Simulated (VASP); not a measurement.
Set up this calculation in VASP 6.6.1, as the native input.

* Task: electric field gradients
* Functional: PBEsol
* Potentials or basis: VASP PAW PBE potentials, release 64 (Zn, Pt)
* Cutoff: 400 eV
* k mesh: 11 × 11 × 9
* Occupations: fermi-dirac, width 0.05 eV
* Spin: no spin polarisation
* Dipole correction: no
* Further INCAR settings: ALGO = Normal; EDIFF = 1e-08; NBANDS = 18

The structure of ZnPt lies in POSCAR:

```
ZnPt
1.0
    2.9212800000      0.0000000000      0.0000000000
    0.0000000000      2.9212800000      0.0000000000
    0.0000000000      0.0000000000      3.5100000000
Zn Pt
1 1
Direct
    0.5000000000      0.5000000000      0.5000000000
    0.0000000000      0.0000000000      0.0000000000
```

This cell differs from its parent crystal: equal xx and yy strain of +2 %.

These files were run (other wordings do the same):

INCAR

```
ALGO = Normal
EDIFF = 1E-8
ENCUT = 400
GGA = PS
GGA_COMPAT = False
ISIF = 2
ISMEAR = -1
LASPH = True
LCHARG = False
LEFG = True
LREAL = False
LWAVE = False
NBANDS = 18
NELM = 120
PREC = Accurate
SIGMA = 0.05
```

KPOINTS

```
k-points
0
Gamma
  11 11 9
```

Potentials or basis: VASP PAW PBE potentials, release 64 (Zn, Pt).

The run is started by

```bash
$ cat potpaw_PBE.64/Zn/POTCAR potpaw_PBE.64/Pt/POTCAR > POTCAR
$ mpirun -np 1 vasp_std > vasp.out
```

It gave:

```
Pressure                                : -12.1 GPa
Band gap on the k mesh                  : zero (bands 11 and 12 overlap by 3.92 eV)
Largest electric field gradient by atom : Zn -18.2; Pt +162.0 V/Å²
```

Caveat: the cell differs from its parent crystal (equal xx and yy strain of +2 %); the cell stands under tension; without QUAD_EFG the Cq values of the log hold for a quadrupole moment of 1 mb, not for the nuclei; the PAW data sets were made with another functional, which shifts forces and pressure a little; spin-orbit coupling is left out, which moves the levels of the heavy elements.

Run time: 50 s on 1 thread of Intel(R) Xeon(R) Processor (Emerald Rapids), with other jobs on the host, peak memory 0.16 GiB.
